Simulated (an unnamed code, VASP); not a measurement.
## AgI in VASP and in the unnamed code

```
CELL_PARAMETERS angstrom
4.58189 0.00000 0.00000
-2.29094 3.96803 0.00000
0.00000 0.00000 7.41027
ATOMIC_POSITIONS crystal
Ag 0.66667 0.33333 0.62608
Ag 0.33333 0.66667 0.12608
I 0.66667 0.33333 0.00392
I 0.33333 0.66667 0.50392
```

Change from the starting cell: film at in-plane strain +0.005.

Alike in both runs: task single point; functional PBEsol; k mesh 6 × 6 × 4; non-collinear spin, spin-orbit coupling.

|  | VASP | unnamed code |
| --- | --- | --- |
| version | VASP 6.6.1 | unnamed code |
| potentials or method | VASP PAW PBE potentials, release 64 (Ag, I), cutoff 500 eV | all-electron LAPW |
| occupations | gaussian, width 0.01 eV | fixed |

VASP gave:

```
pressure (GPa)                                                : -0.1
traceless stress, the component that is largest in VASP (GPa) : 0.14
```

Q: Estimate the unnamed code's values.

A: Pressure (GPa): -0.1; traceless stress, the component that is largest in VASP (GPa): 0.13.

VASP's potentials were made for PBE, not for PBEsol. The unnamed code ran all-electron here, and VASP with PAW potentials.

Time and hardware:

- unnamed code: 279 s of wall time on 1 thread of an Intel Xeon 6975P-C (Granite Rapids), started by `dft run input.yaml --threads 1 --pin off --max-ram 3072MiB --backend cpu --events-out ev --progress --plain --runs-dir out`.

Each time is that of a single run on a host shared with other jobs, which can slow it. A run may also have computed things that aren't shown. The unnamed code was a development build.
